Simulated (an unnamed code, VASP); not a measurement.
**Cu2O in VASP and in the unnamed code**

```
CELL_PARAMETERS angstrom
4.15784 0.00000 0.00000
0.00000 4.15784 0.00000
0.00000 0.00000 4.15784
ATOMIC_POSITIONS crystal
Cu 0.25000 0.25000 0.25000
Cu 0.25000 0.75000 0.75000
Cu 0.75000 0.75000 0.25000
Cu 0.75000 0.25000 0.75000
O 0.00000 0.00000 0.00000
O 0.50000 0.50000 0.50000
```

Alike in both runs: task relaxation of the atoms; functional r2SCAN; k mesh 8 × 8 × 8; occupations fermi-dirac, width 0.02 eV; no spin polarisation.

|  | VASP | unnamed code |
| --- | --- | --- |
| version | VASP 6.6.1 | unnamed code |
| potentials or method | VASP PAW PBE potentials, release 64 (Cu, O) | PAW plane waves |
| plane-wave cutoff (eV) | 580 | 500 |
| valence electrons in the cell | 56 | 88 |

|  | VASP | unnamed code | unnamed code less VASP |
| --- | --- | --- | --- |
| gap on the k mesh at the Fermi level, each at its own relaxed structure (eV) | 0.94 | 0.94 | -0.001 |

VASP's potentials were made for PBE, not for r2SCAN. VASP's potentials hold 56 valence electrons a cell and the unnamed code's 88, so a difference there can come from the potentials and not from the codes. The unnamed code's warnings: stress scf threshold loose.

Noted on VASP's run: the relaxation stopped at its first step, so nothing moved.

How long it took:

|  | VASP | unnamed code |
| --- | --- | --- |
| wall time | not given | 12 s |
| run on | 4 cores (one MPI rank each) | 2 threads |
| processor | Intel Xeon Platinum 8488C (Sapphire Rapids) | Intel Xeon 6975P-C (Granite Rapids) |
| launch command | `mpirun -np 4 vasp_std > vasp.out` | `dft run input.yaml --threads 2 --pin off --max-ram 5632MiB --backend cpu --events-out ev --progress --plain --runs-dir out` |

Each time is that of a single run on a host shared with other jobs, which can slow it. The unnamed code's time covers its whole relaxation. The unnamed code was a development build.
